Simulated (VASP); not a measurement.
A run of VASP 6.6.1 is set up as follows.

INCAR

```
PREC = Accurate ; ENCUT = 410
EDIFF = 1E-6 ; ISMEAR = 0
SIGMA = 0.1 ; LREAL = False
LASPH = True ; NELM = 200
ALGO = Normal ; ISIF = 2
LWAVE = False ; LCHARG = True
ISPIN = 2 ; MAGMOM = 0 0 2
LORBIT = 11 ; LDIPOL = True
IDIPOL = 3 ; DIPOL = 0.5 0.5 0.303
GGA = PE ; IVDW = 12
LELF = True ; LVHAR = True
LVACPOTAV = True ; NBANDS = 27
GGA_COMPAT = False ; NELMDL = -8
```

Contents of KPOINTS:

```
regular mesh
0
Gamma
  9 9 1
```

File POSCAR:

```
SiGe2
1.0
    4.0226895335      0.0000000000      0.0000000000
   -2.0113447668      3.4837513276      0.0000000000
    0.0000000000      0.0000000000     17.7842610211
Ge Si
2 1
Direct
    0.3333333333      0.6666666667      0.2633936274
    0.6666666667      0.3333333333      0.2249179764
    1.2222222222      1.1111111111      0.4208362109
```

Potentials or basis: VASP PAW PBE potentials, release 64 (Ge_d, Si).

Launch:

```console
$ cat potpaw_PBE.64/Ge_d/POTCAR potpaw_PBE.64/Si/POTCAR > POTCAR
$ mpirun -np 1 vasp_std > vasp.out
```

(1) Predict the band gap on the k mesh.

(2) Estimate the dispersion energy per atom.

## Answers

(1) zero (filled and empty bands overlap).

(2) -0.222 eV.

The PBE+D3(BJ) single point behind this (3 atoms in its input) needed 15 min on one MPI rank of virtual AMD Turin. The host was shared with other jobs, which can slow a run.
